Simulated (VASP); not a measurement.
Wanted: the native input for a VASP 6.6.1 run.

- Task: single point
- Functional: LDA
- Potentials or basis: VASP PAW LDA potentials, release 64 (Fe)
- Cutoff: 600 eV
- k mesh: 16 × 16 × 16
- Occupations: gaussian, width 0.03 eV
- Spin: no spin polarisation
- Dipole correction: no
- Further INCAR settings: ALGO = Normal; EDIFF = 1e-06; NBANDS = 10

The structure of Fe lies in POSCAR:

```
Fe
1.0
   -1.3498227879      1.3498227879      1.3498227879
    1.3498227879     -1.3498227879      1.3498227879
    1.3498227879      1.3498227879     -1.3498227879
Fe
1
Direct
    0.0000000000      0.0000000000      0.0000000000
```

These files were run (other wordings do the same):

INCAR

```
ALGO     = Normal         # electronic algorithm
EDIFF    = 1E-6           # SCF threshold, eV
ENCUT    = 600            # plane-wave cutoff, eV
GGA      = CA             # functional
GGA_COMPAT= F            
ISIF     = 2              # what is computed and relaxed
ISMEAR   = 0              # smearing method
LASPH    = T              # aspherical terms in the spheres
LCHARG   = F              # write CHGCAR
LREAL    = F              # projectors in reciprocal space
LWAVE    = F              # write WAVECAR
NBANDS   = 10             # bands
NELM     = 120            # most SCF steps
PREC     = Accurate       # precision mode
SIGMA    = 0.03           # smearing width, eV
```

KPOINTS

```
k-points
0
Gamma
  16 16 16
```

Potentials or basis: VASP PAW LDA potentials, release 64 (Fe).

Command:

```console
$ cat potpaw_LDA.64/Fe/POTCAR > POTCAR
$ mpirun -np 1 vasp_std > vasp.out
```

Results of the run:

| Item | Value |
| --- | --- |
| Pressure | -1.5 GPa |
| Band gap on the k mesh | zero (band 4 reaches 8.50 eV, above the bottom of band 5 at 6.21 eV) |

Caveat: the run has no spin polarisation.

It took 6.5 s on 1 thread of Intel(R) Xeon(R) 6975P-C (Granite Rapids), with other jobs on the host, peak memory 0.13 GiB.
